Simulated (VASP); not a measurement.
Here is a VASP 6.6.1 calculation.

Contents of POSCAR:

```
GaN
1.0
    3.1830984324      0.0000000000      0.0000000000
   -1.5915492162      2.7566441052      0.0000000000
    0.0000000000      0.0000000000      5.1835962357
Ga N
2 2
Direct
    0.3754734516      0.6174550805      1.0584724519
    0.6128997531      0.2989503087      0.5015793294
    0.3628245435      0.6788158056      0.3493004633
    0.6488022517      0.4047788052      0.8406477554
```

INCAR.step1

```
SYSTEM = GaN
  PREC = Accurate
  ENCUT = 520
  ISMEAR = 0
  SIGMA = 0.05
  LREAL = .FALSE.
  LASPH = .TRUE.
  NELM = 60
  NBANDS = 26
  GGA = PE
  ALGO = Normal
  EDIFF = 1E-4
  LWAVE = .TRUE.
  LCHARG = .FALSE.
```

Contents of INCAR.step2:

```
SYSTEM = GaN
  PREC = Accurate
  ENCUT = 520
  EDIFF = 1E-7
  ISMEAR = 0
  SIGMA = 0.05
  LREAL = .FALSE.
  LASPH = .TRUE.
  NELM = 60
  ALGO = Normal
  ISIF = 2
  LWAVE = .FALSE.
  LCHARG = .TRUE.
  METAGGA = R2SCAN
  LMIXTAU = .TRUE.
  LELF = .TRUE.
  LVHAR = .TRUE.
  NBANDS = 26
  ISTART = 1
```

The input KPOINTS:

```
Automatic mesh
0
G
  12 12 4
  0 0 0
```

Potentials or basis: VASP PAW PBE potentials, release 64 (Ga_d, N).

Launch:

```sh
$ cat potpaw_PBE.64/Ga_d/POTCAR potpaw_PBE.64/N/POTCAR > POTCAR
$ cp INCAR.step1 INCAR
$ mpirun -np 1 vasp_std > vasp.out
$ cp INCAR.step2 INCAR
$ mpirun -np 1 vasp_std > vasp.out
```

(1) Predict the pressure.

(2) Predict the band gap on the k mesh.

(3) Predict the largest force.

Answers

(1) 32.3 GPa.

(2) 0.85 eV (least direct gap 0.86 eV).

(3) 16.634 eV/Å.

Caveat: the cell differs from its parent crystal (atoms moved at random); the cell stands under pressure; the PAW data sets were made with another functional, which shifts forces and pressure a little.

The r2SCAN single point behind this (4 atoms in its input) took 21 min on one MPI rank of Intel Xeon 8259CL. The host was shared with other jobs.
